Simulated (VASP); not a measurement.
Here is a VASP 6.6.1 calculation.

INCAR

```
PREC = Accurate
ENCUT = 600
EDIFF = 1E-6
ISMEAR = 0
SIGMA = 0.1
LREAL = False
LASPH = True
NELM = 200
ALGO = Normal
ISIF = 2
LWAVE = False
LCHARG = False
ISPIN = 2
MAGMOM = 0 0 4 0 0 0
LORBIT = 11
LMAXMIX = 4
GGA = PE
NBANDS = 35
GGA_COMPAT = False
```

KPOINTS

```
regular mesh
0
Gamma
  3 3 6
```

The input POSCAR:

```
K2FeO3
1.0
    6.1718261348     -0.0000000030      0.0000000000
   -3.0859130648      5.3449582219      0.0000000000
    0.0000000000      0.0000000000      3.7733343593
K Fe O
2 1 3
Direct
    0.6666666667      0.3333333333      0.5000000000
    0.3333333333      0.6666666667      0.5000000000
    0.0000000000      0.0000000000      0.5000000000
    0.0000000000      0.5000000000      0.0000000000
    0.5000000000      0.5000000000      0.0000000000
    0.5000000000      0.0000000000      0.0000000000
```

Potentials or basis: VASP PAW PBE potentials, release 64 (K_sv, Fe, O).

Run with:

```console
$ cat potpaw_PBE.64/K_sv/POTCAR potpaw_PBE.64/Fe/POTCAR potpaw_PBE.64/O/POTCAR > POTCAR
$ mpirun -np 1 vasp_std > vasp.out
```

Problem. Estimate the site moments.

Solution. K -0.00; Fe +3.41; O -0.81 μB.

Problem. Estimate the net moment.

Solution. 0.80 μB per cell.

Stress tensor (GPa, compression positive):
```
0.23 0.00 0.00
0.00 0.23 0.00
0.00 0.00 0.60
```

Caveat: the k points lie up to 0.39 Å⁻¹ apart; a cell with one magnetic atom can't hold antiferromagnetic order, which such compounds often take.

The PBE single point behind this (6 atoms in its input) took 6.3 min (wall time) on one MPI rank of virtual AMD Turin. The host was shared with other jobs, which can slow a run.
